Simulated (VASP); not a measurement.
A run of VASP 6.6.1:

Contents of POSCAR:

```
GaP
1.0
    0.0000000000      2.7811170000      2.7811170000
    2.7811170000      0.0000000000      2.7811170000
    2.7811170000      2.7811170000      0.0000000000
Ga P
1 1
Direct
    0.0000000000      0.0000000000      0.0000000000
    0.2500000000      0.2500000000      0.2500000000
```

Contents of INCAR.step1:

```
SYSTEM = GaP
ALGO = Normal
EDIFF = 1E-5
ENCUT = 550
GGA = PE
GGA_COMPAT = .FALSE.
ISMEAR = -1
LASPH = .TRUE.
LCHARG = .FALSE.
LNONCOLLINEAR = .TRUE.
LREAL = .FALSE.
LSORBIT = .TRUE.
LWAVE = .TRUE.
MAGMOM = 0 0 0 0 0 0
NBANDS = 30
NELM = 200
PREC = Accurate
SIGMA = 0.1
```

Contents of INCAR.step2:

```
SYSTEM = GaP
ALGO = Normal
EDIFF = 1E-6
ENCUT = 550
GGA_COMPAT = .FALSE.
ISIF = 2
ISMEAR = -1
ISTART = 1
LASPH = .TRUE.
LCHARG = .FALSE.
LMIXTAU = .TRUE.
LNONCOLLINEAR = .TRUE.
LORBIT = 11
LORBMOM = .TRUE.
LREAL = .FALSE.
LSORBIT = .TRUE.
LWAVE = .FALSE.
MAGMOM = 0 0 0 0 0 0
METAGGA = R2SCAN
NBANDS = 30
NELM = 200
PREC = Accurate
SIGMA = 0.1
```

File KPOINTS:

```
k-points
0
G
  6 6 6
  0 0 0
```

Potentials or basis: VASP PAW PBE potentials, release 64 (Ga_d, P).

Run with:

```console
$ cat potpaw_PBE.64/Ga_d/POTCAR potpaw_PBE.64/P/POTCAR > POTCAR
$ cp INCAR.step1 INCAR
$ mpirun -np 1 vasp_ncl > vasp.out
$ cp INCAR.step2 INCAR
$ mpirun -np 1 vasp_ncl > vasp.out
```

Hardware: 1 thread of Intel Xeon 8481C (shared host).

**Question.** How long does it take, and how much memory?

**Answer.** It took 6.8 min on 1 thread of Intel Xeon 8481C, on a shared host, peak memory 0.34 GiB. Counts: k points 22.
